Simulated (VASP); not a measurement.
# PrMgH (P4/mmm) in VASP: further runs

The runs below take PrMgH through single point, with PBE.

Program: VASP 6.6.1. These are calculated values, not measurements. Logs are shortened: lines on timing, memory, paths and dates and some standing lists are left out, and cuts for length are marked.

### Step 1. The cell of the first run

It takes space group P4/mmm (No. 123, tetragonal). Conventional cell: a = 3.527 Å, b = 3.527 Å, c = 4.386 Å, α = 90.00°, β = 90.00°, γ = 90.00°. Within 3.6 Å of Pr (site symmetry 4/mmm) lie 4 H at 2.49 Å and 8 Mg at 3.32 Å and 4 Pr at 3.53 Å. Mg (site symmetry 4/mmm) has 2 H at 2.19 Å within 2.9 Å. H (site symmetry 4/mmm) has 2 Mg at 2.19 Å and 4 Pr at 2.49 Å within 2.9 Å.

### Step 2. Single point, PBE (18.19 Å³/atom)

File INCAR:

```
ALGO = Normal
EDIFF = 1E-7
ENCUT = 520
GGA = PE
ISIF = 2
ISMEAR = 0
LASPH = True
LCHARG = False
LREAL = False
LWAVE = False
NBANDS = 15
NELM = 80
PREC = Accurate
SIGMA = 0.1
```

File KPOINTS:

```
k-points
0
Gamma
  12 12 10
```

File POSCAR:

```
PrMgH
1.0
    3.5272929680      0.0000000000      0.0000000000
    0.0000000000      3.5272929680      0.0000000000
    0.0000000000      0.0000000000      4.3855376628
Pr Mg H
1 1 1
Direct
    0.0000000000      0.0000000000      0.0000000000
    0.5000000000      0.5000000000      0.5000000000
    0.5000000000      0.5000000000      0.0000000000
```

Potentials or basis: VASP PAW PBE potentials, release 64 (Pr, Mg, H).

Run with:

```console
$ cat potpaw_PBE.64/Pr/POTCAR potpaw_PBE.64/Mg/POTCAR potpaw_PBE.64/H/POTCAR > POTCAR
$ mpirun -np 1 vasp_std > vasp.out
```

OUTCAR:

```text
EDIFF = 1E-7
   ENCUT = 520
   GGA = PE
   ISIF = 2
   ISMEAR = 0
   LASPH = True
   LREAL = False
   NELM = 80
   PREC = Accurate

 ion  position               nearest neighbor table
   1  0.000  0.000  0.000-   2 3.32   2 3.32   2 3.32   2 3.32   2 3.32   2 3.32   2 3.32   2 3.32

   2  0.500  0.500  0.500-   3 2.19   3 2.19   1 3.32   1 3.32   1 3.32   1 3.32   1 3.32   1 3.32
                             1 3.32   1 3.32
   3  0.500  0.500  0.000-   2 2.19   2 2.19

  LATTYP: Found a simple tetragonal cell.
 ALAT       =     3.5272929680
 C/A-ratio  =     1.2433153987

  Lattice vectors:

 A1 = (   3.5272929680,   0.0000000000,   0.0000000000)
 A2 = (   0.0000000000,   3.5272929680,   0.0000000000)
 A3 = (   0.0000000000,   0.0000000000,   4.3855376628)

Analysis of symmetry for initial positions (statically):
=====================================================================
 Subroutine PRICEL returns:
 Original cell was already a primitive cell.

 Routine SETGRP: Setting up the symmetry group for a
 simple tetragonal supercell.

 Subroutine GETGRP returns: Found 16 space group operations
 (whereof 16 operations were pure point group operations)
 out of a pool of 16 trial point group operations.

The static configuration has the point symmetry D_4h.

Analysis of symmetry for dynamics (positions and initial velocities):
=====================================================================
 Subroutine PRICEL returns:
 Original cell was already a primitive cell.

 Routine SETGRP: Setting up the symmetry group for a
 simple tetragonal supercell.

 Subroutine GETGRP returns: Found 16 space group operations
 (whereof 16 operations were pure point group operations)
 out of a pool of 16 trial point group operations.

The dynamic configuration has the point symmetry D_4h.

 Subroutine INISYM returns: Found 16 space group operations
 (whereof 16 operations are pure point group operations),
 and found     1 'primitive' translations

----------------------------------------------------------------------------------------

                                     Primitive cell

  volume of cell :      54.5640

  direct lattice vectors                    reciprocal lattice vectors
     3.527292968  0.000000000  0.000000000     0.283503528  0.000000000  0.000000000
     0.000000000  3.527292968  0.000000000     0.000000000  0.283503528  0.000000000
     0.000000000  0.000000000  4.385537663     0.000000000  0.000000000  0.228022212

  length of vectors
     3.527292968  3.527292968  4.385537663     0.283503528  0.283503528  0.228022212

  position of ions in fractional coordinates (direct lattice)
     0.000000000  0.000000000  0.000000000
     0.500000000  0.500000000  0.500000000
     0.500000000  0.500000000  0.000000000

  ion indices of the primitive-cell ions
   primitive index   ion index
                 1           1
                 2           2
                 3           3

----------------------------------------------------------------------------------------

 KPOINTS: k-points

Automatic generation of k-mesh.
 Grid dimensions read from file:
 generate k-points for:   12   12   10

 Generating k-lattice:

  Cartesian coordinates                     Fractional coordinates (reciprocal lattice)
     0.023625294  0.000000000  0.000000000     0.083333333  0.000000000  0.000000000
     0.000000000  0.023625294  0.000000000     0.000000000  0.083333333  0.000000000
     0.000000000  0.000000000  0.022802221     0.000000000  0.000000000  0.100000000

  Length of vectors
     0.023625294  0.023625294  0.022802221

  Shift w.r.t. Gamma in fractional coordinates (k-lattice)
     0.000000000  0.000000000  0.000000000

 Subroutine IBZKPT returns following result:
 ===========================================

 Found    168 irreducible k-points:

 Following reciprocal coordinates:
            Coordinates               Weight
  0.000000  0.000000  0.000000      1.000000
  0.083333  0.000000  0.000000      4.000000
  0.166667  0.000000  0.000000      4.000000
  0.250000  0.000000  0.000000      4.000000
  0.333333  0.000000  0.000000      4.000000
  0.416667  0.000000  0.000000      4.000000
[... 16 lines left out ...]
  0.333333  0.333333  0.000000      4.000000
  0.416667  0.333333  0.000000      8.000000
 [... further k-points ...]
   k-points           NKPTS =    168   k-points in BZ     NKDIM =    168   number of bands    NBANDS=     15
   number of dos      NEDOS =    301   number of ions     NIONS =      3
   total plane-waves  NPLWV =  28224
   dimension x,y,z NGX =    28 NGY =   28 NGZ =   36
   dimension x,y,z NGXF=    56 NGYF=   56 NGZF=   72
   ions per type =               1   1   1
   NGX,Y,Z   is equivalent  to a cutoff of  13.20, 13.20, 13.65 a.u.
   NGXF,Y,Z  is equivalent  to a cutoff of  26.39, 26.39, 27.29 a.u.
 SYSTEM =  unknown system
   PREC   = accura    normal or accurate (medium, high low for compatibility)
   ISTART =      0    job   : 0-new  1-cont  2-samecut
   ICHARG =      2    charge: 1-file 2-atom 10-const
   ISPIN  =      1    spin polarized calculation?
   LNONCOLLINEAR =      F non collinear calculations
   LSORBIT =      F    spin-orbit coupling
   LASPH  =      T    aspherical Exc in radial PAW
   ENCUT  =  520.0 eV  38.22 Ry    6.18 a.u.   6.56  6.56  8.15*2*pi/ulx,y,z
   NELM   =     80;   NELMIN=  2; NELMDL= -5     # of ELM steps
   EDIFF  = 0.1E-06   stopping-criterion for ELM
   LREAL  =      F    real-space projection
   EDIFFG = 0.1E-05   stopping-criterion for IOM
   NSW    =      0    number of steps for IOM
   IBRION =     -1    ionic relax: 0-MD 1-quasi-New 2-CG
   NFREE  =      0    steps in history (QN), initial steepest desc. (CG)
   ISIF   =      2    stress and relaxation
   ISYM   =      2    0-nonsym 1-usesym 2-fastsym
   POTIM  = 0.5000    time-step for ionic-motion
   TEBEG  =    0.0;   TEEND  =   0.0 temperature during run
   PSTRESS=    0.0 pullay stress
   NELECT =      16.0000    total number of electrons
   NUPDOWN=      -1.0000    fix difference up-down
   EMIN   =  10.00;   EMAX   =-10.00  energy-range for DOS
   EFERMI =   0.00;   METHOD = LEGACY
   ISMEAR =     0;   SIGMA  =   0.10  broadening in eV -4-tet -1-fermi 0-gaus
   EFERMI_NEDOS =   21; number of points for ismear=-14 and -15
   IALGO  =     38    algorithm
   IMIX   =      4    mixing-type and parameters
     AMIX     =   0.40;   BMIX     =  1.00
     AMIX_MAG =   1.60;   BMIX_MAG =  1.00
  volume/ion in A,a.u.               =      18.19       122.74
  Fermi-wavevector in a.u.,A,eV,Ry     =   1.087626  2.055315 16.094740  1.182930
  Thomas-Fermi vector in A             =   2.223789
   LORBIT       =      0    0 simple, 1 ext, 2 COOP (PROOUT), +10 PAW based schemes
   GGA     = PE    functional components
   LHFCALC =     F    Hartree Fock is set to
   AEXX    =    0.0000 exact exchange contribution
   IVDW    =     0    specifies the selected vdW correction
   LEPSILON=     F    determine dielectric tensor
   LRPA    =     F    only Hartree local field effects (RPA)
 non-spin polarized calculation
 Gauss-broadening in eV      SIGMA  =   0.10
  energy-cutoff  :      520.00
  volume of cell :       54.56
 maximum number of plane-waves:      1501
 NGX is ok and might be reduce to    28

 number of electron      15.9999996 magnetization

 Free energy of the ion-electron system (eV)
  ---------------------------------------------------
  ext. energy  EPLUGINS =         0.00000000
  ---------------------------------------------------
  free energy    TOTEN  =       -10.47461627 eV

  energy without entropy =      -10.37898313  energy(sigma->0) =      -10.42679970

 E-fermi :   5.2495     XC(G=0):  -9.8499

 val. band max:        5.2487030681   @ k =   0.5000   0.2500   0.1000
 cond. band min:       5.2514228883   @ k =   0.5000   0.0000   0.1000
 fundamental gap:      0.0027198202
 Fermi energy:         5.2495008034

 k-point     1 :       0.0000    0.0000    0.0000
  band No.  band energies     occupation
      1     -30.6327      2.00000
      2     -12.6383      2.00000
      3     -12.2866      2.00000
      4     -12.2866      2.00000
      5      -1.8099      2.00000
      6       2.4564      2.00000
      7       4.5860      2.00000
      8       5.1549      1.81921
      9       5.3085      0.40385
     10       5.3520      0.14705
     11       5.3520      0.14705
     12       5.5304      0.00007
     13       5.5709      0.00001
     14       5.5709      0.00001
     15       8.1374      0.00000

 k-point     2 :       0.0833    0.0000    0.0000
  band No.  band energies     occupation
      1     -30.6268      2.00000
      2     -12.6303      2.00000
      3     -12.3670      2.00000
      4     -12.2797      2.00000
      5      -1.6783      2.00000
      6       2.5204      2.00000
      7       4.6665      2.00000
      8       5.1516      1.83361
      9       5.3108      0.38565
     10       5.3448      0.17767
     11       5.3612      0.11422
     12       5.5238      0.00010
     13       5.5558      0.00001
     14       5.5726      0.00000
     15       7.6229      0.00000
[... 365 lines left out ...]
      3     -12.9174      2.00000
      4     -12.4602      2.00000
      5      -0.5315      2.00000
      6       3.7295      2.00000
      7       5.1133      1.94593
      8       5.2787      0.68001
      9       5.3615      0.11334
     10       5.3781      0.06896
     11       5.4375      0.00785
     12       5.4383      0.00760
     13       5.5775      0.00000
     14       6.1763      0.00000
     15       6.5677      0.00000

 k-point    24 :       0.4167    0.3333    0.0000
  band No.  band energies     occupation
      1     -30.4862      2.00000
      2     -13.1146      2.00000
      3     -12.9065      2.00000
      4     -12.4387      2.00000
      5      -0.6882      2.00000
      6       4.1698      2.00000
      7       5.1255      1.92058
      8       5.1734      1.71788
      9       5.3898      0.04721
     10       5.3944      0.04045
     11       5.4364      0.00821
     12       5.5150      0.00017
     13       5.5638      0.00001
     14       5.9976      0.00000
     15       6.6559      0.00000

 [... further k-points ...]

------------------------ aborting loop because EDIFF is reached ----------------------------------------

  FORCE on cell =-STRESS in cart. coord.  units (eV):
  Direction    XX          YY          ZZ          XY          YZ          ZX
  --------------------------------------------------------------------------------------
  -------------------------------------------------------------------------------------
  Total       -0.6164903     -0.6164903      0.8319431      0.0000000      0.0000000      0.0000000
  in kB      -18.1021824    -18.1021824     24.4285847      0.0000000      0.0000000      0.0000000
  external PRESSURE =      -3.9252600 kB  Pullay stress =       0.0000000 kB

 VOLUME and BASIS-vectors are now :
 -----------------------------------------------------------------------------
  energy-cutoff  :      520.00
  volume of cell :       54.56
      direct lattice vectors                 reciprocal lattice vectors
     3.527292968  0.000000000  0.000000000     0.283503528  0.000000000  0.000000000
     0.000000000  3.527292968  0.000000000     0.000000000  0.283503528  0.000000000
     0.000000000  0.000000000  4.385537663     0.000000000  0.000000000  0.228022212

 POSITION                                       TOTAL-FORCE (eV/Angst)
 -----------------------------------------------------------------------------------
      0.00000      0.00000      0.00000         0.000000      0.000000      0.000000
      1.76365      1.76365      2.19277         0.000000      0.000000      0.000000
      1.76365      1.76365      0.00000         0.000000      0.000000      0.000000
 -----------------------------------------------------------------------------------
    total drift:                               -0.000000     -0.000000     -0.000000

  FREE ENERGIE OF THE ION-ELECTRON SYSTEM (eV)
  ---------------------------------------------------
  free  energy   TOTEN  =       -10.4746162705 eV

  energy  without entropy=      -10.3789831347  energy(sigma->0) =      -10.42679970
```

It took 7.4 min on 1 thread of Intel Xeon 8259CL, shared host; peak memory 0.34 GiB.

What came out:

```yaml
Free_energy: -10.4746 eV
Pressure: -0.4 GPa
Band_gap_on_the_k_mesh: zero (bands 8 and 9 overlap by 0.08 eV)
```

Caveat: spin-orbit coupling is left out, which moves the levels of the heavy elements; semilocal functionals describe open f shells poorly, which spoils levels, moments and volumes. Spin polarisation is off, so any magnetic state and its effect on volume and gap are missing.

[end of part 1 of 2]
